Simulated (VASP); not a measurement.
# Hf3N5 in VASP: relaxation of the atoms with PBEsol

Aim: the relaxation of the atoms of Hf3N5 with PBEsol.

Program: VASP 6.6.1. These are calculated values, not measurements. Logs are shortened: lines on timing, memory, paths and dates and some standing lists are left out, and cuts for length are marked.

### 1 The cell of the first run

The cell holds a slab with vacuum, 8 atoms: a = 3.183 Å, b = 3.183 Å, c = 26.797 Å, α = 90.00°, β = 90.00°, γ = 120.00°.

### 2 Relaxation of the atoms, PBEsol

The input, INCAR:

```
  PREC = Accurate
  ENCUT = 520
  EDIFF = 1E-6
  ISMEAR = 0
  SIGMA = 0.1
  LREAL = False
  LASPH = True
  NELM = 60
  ALGO = Normal
  ISIF = 2
  LWAVE = False
  LCHARG = False
  LDIPOL = True
  IDIPOL = 3
  DIPOL = 0.5 0.5 0.486
  GGA = PS
  IBRION = 2
  NSW = 90
  EDIFFG = -0.03
  ISYM = 0
  KPAR = 4
```

The input, KPOINTS:

```
Automatic mesh
0
Gamma
  9 9 1
```

The input, POSCAR:

```
Hf3N5
1.0
    3.1830776023      0.0000000000      0.0000000000
   -1.5915388012      2.7566260658      0.0000000000
    0.0000000000      0.0000000000     26.7969159374
N Hf
5 3
Selective dynamics
Direct
    0.3333333333      0.6666666667      0.3172006816  F F F
    0.0000000000      0.0000000000      0.4141884090  F F F
    0.6666666667      0.3333333333      0.5076141085  T T T
    0.3333333333      0.6666666667      0.5980476649  T T T
    0.3333333333      0.6666666667      0.6510388376  T T T
    0.6666666667      0.3333333333      0.3656945453  F F F
    0.3333333333      0.6666666667      0.4632402669  T T T
    0.0000000000      0.0000000000      0.5685910099  T T T
```

Potentials or basis: VASP PAW PBE potentials, release 64 (N, Hf_pv).

Run with:

```sh
> cat potpaw_PBE.64/N/POTCAR potpaw_PBE.64/Hf_pv/POTCAR > POTCAR
> mpirun -np 4 vasp_std > vasp.out
```

OUTCAR:

```text
PREC = Accurate
   ENCUT = 520
   EDIFF = 1E-6
   ISMEAR = 0
   LREAL = False
   LASPH = True
   NELM = 60
   ISIF = 2
   GGA = PS
   IBRION = 2
   NSW = 90
   EDIFFG = -0.03
   ISYM = 0

 ion  position               nearest neighbor table
   1  0.333  0.667  0.317-   6 2.25   6 2.25   6 2.25
   2  0.000  0.000  0.414-   6 2.25   6 2.25   6 2.25   7 2.26   7 2.26   7 2.26
   3  0.667  0.333  0.508-   7 2.19   7 2.19   7 2.19   8 2.46   8 2.46   8 2.46
   4  0.333  0.667  0.598-   5 1.42   8 2.00   8 2.00   8 2.00
   5  0.333  0.667  0.651-   4 1.42
   6  0.667  0.333  0.366-   1 2.25   1 2.25   2 2.25   2 2.25   2 2.25   1 2.25   7 3.20   7 3.20
                             7 3.20
   7  0.333  0.667  0.463-   3 2.19   3 2.19   3 2.19   2 2.26   2 2.26   2 2.26   6 3.20   6 3.20
                             6 3.20   8 3.37   8 3.37   8 3.37
   8  0.000  0.000  0.569-   4 2.00   4 2.00   4 2.00   3 2.46   3 2.46   3 2.46   7 3.37   7 3.37
                             7 3.37

IMPORTANT INFORMATION: All symmetrisations will be switched off!
NOSYMM: (Re-)initialisation of all symmetry stuff for point group C_1.

----------------------------------------------------------------------------------------

                                     Primitive cell

  volume of cell :     235.1310

  direct lattice vectors                    reciprocal lattice vectors
     3.183077602  0.000000000  0.000000000     0.314161364  0.181381148  0.000000000
    -1.591538801  2.756626066  0.000000000     0.000000000  0.362762296  0.000000000
     0.000000000  0.000000000 26.796915937     0.000000000  0.000000000  0.037317727

  length of vectors
     3.183077602  3.183077602 26.796915937     0.362762296  0.362762296  0.037317727

  position of ions in fractional coordinates (direct lattice)
     0.333333333  0.666666667  0.317200682
     0.000000000  0.000000000  0.414188409
     0.666666667  0.333333333  0.507614109
     0.333333333  0.666666667  0.598047665
     0.333333333  0.666666667  0.651038838
     0.666666667  0.333333333  0.365694545
     0.333333333  0.666666667  0.463240267
     0.000000000  0.000000000  0.568591010

  ion indices of the primitive-cell ions
   primitive index   ion index
                 1           1
                 2           2
                 3           3
                 4           4
                 5           5
                 6           6
                 7           7
                 8           8

----------------------------------------------------------------------------------------

 KPOINTS: Automatic mesh

Automatic generation of k-mesh.
 Grid dimensions read from file:
 generate k-points for:    9    9    1

 Generating k-lattice:

  Cartesian coordinates                     Fractional coordinates (reciprocal lattice)
     0.034906818  0.020153461  0.000000000     0.111111111  0.000000000  0.000000000
     0.000000000  0.040306922  0.000000000     0.000000000  0.111111111  0.000000000
     0.000000000  0.000000000  0.037317727     0.000000000  0.000000000  1.000000000

  Length of vectors
     0.040306922  0.040306922  0.037317727

  Shift w.r.t. Gamma in fractional coordinates (k-lattice)
     0.000000000  0.000000000  0.000000000

 Subroutine IBZKPT returns following result:
 ===========================================

 Found     41 irreducible k-points:

 Following reciprocal coordinates:
            Coordinates               Weight
  0.000000  0.000000  0.000000      1.000000
  0.111111  0.000000  0.000000      2.000000
  0.000000  0.111111  0.000000      2.000000
 -0.111111  0.111111  0.000000      2.000000
  0.222222  0.000000  0.000000      2.000000
  0.000000  0.222222  0.000000      2.000000
[... 16 lines left out ...]
  0.333333  0.111111  0.000000      2.000000
 -0.111111  0.444444  0.000000      2.000000
 [... further k-points ...]
   k-points           NKPTS =     41   k-points in BZ     NKDIM =     41   number of bands    NBANDS=     33
   number of dos      NEDOS =    301   number of ions     NIONS =      8
   total plane-waves  NPLWV = 115200
   dimension x,y,z NGX =    24 NGY =   24 NGZ =  200
   dimension x,y,z NGXF=    48 NGYF=   48 NGZF=  400
   ions per type =               5   3
   NGX,Y,Z   is equivalent  to a cutoff of  12.53, 12.53, 12.41 a.u.
   NGXF,Y,Z  is equivalent  to a cutoff of  25.07, 25.07, 24.82 a.u.
 SYSTEM =  unknown system
   PREC   = accura    normal or accurate (medium, high low for compatibility)
   ISTART =      0    job   : 0-new  1-cont  2-samecut
   ICHARG =      2    charge: 1-file 2-atom 10-const
   ISPIN  =      1    spin polarized calculation?
   LNONCOLLINEAR =      F non collinear calculations
   LSORBIT =      F    spin-orbit coupling
   LASPH  =      T    aspherical Exc in radial PAW
   ENCUT  =  520.0 eV  38.22 Ry    6.18 a.u.   5.92  5.92 49.82*2*pi/ulx,y,z
   NELM   =     60;   NELMIN=  2; NELMDL= -5     # of ELM steps
   EDIFF  = 0.1E-05   stopping-criterion for ELM
   LREAL  =      F    real-space projection
   EDIFFG = -.3E-01   stopping-criterion for IOM
   NSW    =     90    number of steps for IOM
   IBRION =      2    ionic relax: 0-MD 1-quasi-New 2-CG
   NFREE  =      1    steps in history (QN), initial steepest desc. (CG)
   ISIF   =      2    stress and relaxation
   ISYM   =      0    0-nonsym 1-usesym 2-fastsym
   POTIM  = 0.5000    time-step for ionic-motion
   TEBEG  =    0.0;   TEEND  =   0.0 temperature during run
   PSTRESS=    0.0 pullay stress
   NELECT =      55.0000    total number of electrons
   NUPDOWN=      -1.0000    fix difference up-down
   EMIN   =  10.00;   EMAX   =-10.00  energy-range for DOS
   EFERMI =   0.00;   METHOD = LEGACY
   ISMEAR =     0;   SIGMA  =   0.10  broadening in eV -4-tet -1-fermi 0-gaus
   EFERMI_NEDOS =   21; number of points for ismear=-14 and -15
   IALGO  =     38    algorithm
   IMIX   =      4    mixing-type and parameters
     AMIX     =   0.40;   BMIX     =  1.00
     AMIX_MAG =   1.60;   BMIX_MAG =  1.00
  volume/ion in A,a.u.               =      29.39       198.34
  Fermi-wavevector in a.u.,A,eV,Ry     =   1.008693  1.906154 13.843411  1.017462
  Thomas-Fermi vector in A             =   2.141576
   LORBIT       =      0    0 simple, 1 ext, 2 COOP (PROOUT), +10 PAW based schemes
   GGA     = PS    functional components
   LHFCALC =     F    Hartree Fock is set to
   AEXX    =    0.0000 exact exchange contribution
   IVDW    =     0    specifies the selected vdW correction
   LEPSILON=     F    determine dielectric tensor
   LRPA    =     F    only Hartree local field effects (RPA)
 conjugate gradient relaxation of ions
 non-spin polarized calculation
 Gauss-broadening in eV      SIGMA  =   0.10
  energy-cutoff  :      520.00
  volume of cell :      235.13
 maximum number of plane-waves:      6372
   NGX = 11   NGY = 11   NGZ = 99

--------------------------------------- Ionic step        1  -------------------------------------------

 number of electron      55.0000012 magnetization

 Free energy of the ion-electron system (eV)
  ---------------------------------------------------
  ext. energy  EPLUGINS =         0.00000000
  ---------------------------------------------------
  free energy    TOTEN  =       -79.59356001 eV

  energy without entropy =      -79.55786667  energy(sigma->0) =      -79.57571334

------------------------ aborting loop EDIFF was not reached (unconverged)  ----------------------------

  FORCE on cell =-STRESS in cart. coord.  units (eV):
  Direction    XX          YY          ZZ          XY          YZ          ZX
  --------------------------------------------------------------------------------------
  -------------------------------------------------------------------------------------
  Total        4.6764713      4.6766194     -9.4532968      0.0000952      0.0000011     -0.0000351
  in kB       31.8653691     31.8663785    -64.4145501      0.0006490      0.0000072     -0.0002393
  external PRESSURE =      -0.2276008 kB  Pullay stress =       0.0000000 kB
[... 71 lines left out ...]
--------------------------------------- Ionic step        3  -------------------------------------------

 number of electron      55.0000011 magnetization

------------------------ aborting loop EDIFF was not reached (unconverged)  ----------------------------

  FORCE on cell =-STRESS in cart. coord.  units (eV):
  Direction    XX          YY          ZZ          XY          YZ          ZX
  --------------------------------------------------------------------------------------
  -------------------------------------------------------------------------------------
  Total        3.8919235      3.8937401     -9.8811751     -0.0013271      0.0010661     -0.0016536
  in kB       26.5194783     26.5318570    -67.3301030     -0.0090427      0.0072644     -0.0112678
  external PRESSURE =      -4.7595892 kB  Pullay stress =       0.0000000 kB
[... 23 lines left out ...]
  FREE ENERGIE OF THE ION-ELECTRON SYSTEM (eV)
  ---------------------------------------------------
  free  energy   TOTEN  =       -80.1537231871 eV

  energy  without entropy=      -80.1171321138  energy(sigma->0) =      -80.13542765

 dipolmoment           0.000000      0.000000      0.005250 electrons x Angstroem

[... ionic steps 4 to 37 ...]

--------------------------------------- Ionic step       38  -------------------------------------------

 number of electron      55.0000011 magnetization

------------------------ aborting loop because EDIFF is reached ----------------------------------------
[... 79 lines left out ...]
--------------------------------------- Ionic step       40  -------------------------------------------

 number of electron      55.0000011 magnetization

 dipolmoment           0.000000      0.000000     -0.101687 electrons x Angstroem

 Free energy of the ion-electron system (eV)
  ---------------------------------------------------
  ext. energy  EPLUGINS =         0.00000000
  ---------------------------------------------------
  free energy    TOTEN  =       -81.47671395 eV

  energy without entropy =      -81.43881887  energy(sigma->0) =      -81.45776641

 E-fermi :  -2.0748     XC(G=0):  -5.2462

 val. band max:       -2.1323700475   @ k =  -0.4444   0.2222   0.0000
 cond. band min:      -2.0579741975   @ k =  -0.1111   0.2222   0.0000
 fundamental gap:      0.0743958501
 Fermi energy:        -2.0747771754

 k-point     1 :       0.0000    0.0000    0.0000
  band No.  band energies     occupation
      1     -33.7924      2.00000
      2     -33.1781      2.00000
      3     -33.0549      2.00000
      4     -33.0549      2.00000
      5     -32.9250      2.00000
      6     -32.9250      2.00000
[... 853 lines left out ...]
     32       1.3463      0.00000
     33       1.6270      0.00000

 [... further k-points ...]

------------------------ aborting loop because EDIFF is reached ----------------------------------------

 vacuum level on the upper side and lower side of the slab       (xc-potential included)        -1.074         0.989

  FORCE on cell =-STRESS in cart. coord.  units (eV):
  Direction    XX          YY          ZZ          XY          YZ          ZX
  --------------------------------------------------------------------------------------
  -------------------------------------------------------------------------------------
  Total       -2.9188490     -2.9188272     -4.5566578      0.0000071      0.0000261      0.0000084
  in kB      -19.8889711    -19.8888221    -31.0489632      0.0000484      0.0001776      0.0000573
  external PRESSURE =     -23.6089188 kB  Pullay stress =       0.0000000 kB
[... 23 lines left out ...]
  FREE ENERGIE OF THE ION-ELECTRON SYSTEM (eV)
  ---------------------------------------------------
  free  energy   TOTEN  =       -81.4767139527 eV

  energy  without entropy=      -81.4388188694  energy(sigma->0) =      -81.45776641

 reached required accuracy - stopping structural energy minimisation

 vacuum level on the upper side and lower side of the slab         4.136         6.238
```

Wall time 68 min (4 MPI ranks of Intel Xeon Platinum 8259CL at 2.50GHz (Skylake/Cascade Lake), shared host); peak memory 0.52 GiB.

What came out:

| Property | Result |
| --- | --- |
| Free energy | -81.4767 eV |
| Energy gained by relaxing | 235.4 meV/atom |
| Ionic steps | 40 |
| Band gap on the k mesh | zero (an odd number of electrons rules out a gap without spin polarisation) |

Step by step:
```
step  energy change (eV)  largest force on free atoms (eV/Å)  pressure (GPa)
   1              0.0000                              5.0210           -0.02
   2              0.4991                             27.0249            5.38
   3             -0.5602                              4.5522           -0.48
   4             -0.7733                              3.5862           -0.26
   5             -0.8939                              7.1364            1.23
   6             -0.9567                              3.7300            0.24
   7             -0.9674                              3.8420            0.39
   8             -1.7419                              0.9027           -0.88
   9             -1.7557                              1.1138           -0.82
  10             -1.7615                              3.5779            0.09
  11             -1.7863                              1.7594           -0.41
  12             -1.8172                              0.8747           -0.69
  13             -1.8289                              0.6470           -0.96
  14             -1.8379                              0.5375           -0.98
  15             -1.8485                              0.8696           -1.00
  16             -1.8542                              0.2926           -1.23
  17             -1.8553                              0.3379           -1.39
  18             -1.8569                              0.3222           -1.41
  19             -1.8599                              0.2805           -1.45
  20             -1.8575                              0.5575           -1.51
  21             -1.8604                              0.2782           -1.47
  22             -1.8622                              0.2666           -1.61
  23             -1.8625                              0.4135           -1.70
  24             -1.8637                              0.3827           -1.72
  25             -1.8668                              0.3591           -1.76
  26             -1.8709                              0.4334           -1.85
  27             -1.8707                              0.5742           -2.01
  28             -1.8722                              0.5055           -1.93
  29             -1.8760                              0.4019           -2.08
  30             -1.8789                              0.5606           -2.39
  31             -1.8809                              0.3456           -2.39
  32             -1.8819                              0.1583           -2.37
  33             -1.8819                              0.1638           -2.38
  34             -1.8821                              0.1522           -2.37
  35             -1.8825                              0.1183           -2.36
  36             -1.8829                              0.1204           -2.34
  37             -1.8830                              0.1303           -2.40
  38             -1.8830                              0.0532           -2.37
  39             -1.8831                              0.0420           -2.37
  40             -1.8832                              0.0246           -2.36
```

Final structure:
```cif
data_structure
_symmetry_space_group_name_H-M 'P 1'
_symmetry_Int_Tables_number 1
_cell_length_a 3.1831
_cell_length_b 3.1831
_cell_length_c 26.7969
_cell_angle_alpha 90.000
_cell_angle_beta 90.000
_cell_angle_gamma 120.000
_cell_volume 235.13
loop_
_atom_site_label
_atom_site_type_symbol
_atom_site_fract_x
_atom_site_fract_y
_atom_site_fract_z
_atom_site_occupancy
N1 N 0.33333 0.66667 0.31720 1
N2 N 0.00000 0.00000 0.41419 1
N3 N 0.66667 0.33333 0.51189 1
N4 N 0.33333 0.66667 0.61405 1
N5 N 0.33333 0.66667 0.65813 1
Hf1 Hf 0.66667 0.33333 0.36569 1
Hf2 Hf 0.33333 0.66667 0.46382 1
Hf3 Hf 0.00000 0.00000 0.55689 1
```

Caveat: the PAW data sets were made with another functional, which shifts forces and pressure a little; spin-orbit coupling is left out, which moves the levels of the heavy elements; an odd number of electrons without spin polarisation forces a metal; a magnetic or distorted state may lie lower.

The gap in the log of VASP goes by the Fermi energy; the results here count the filled bands.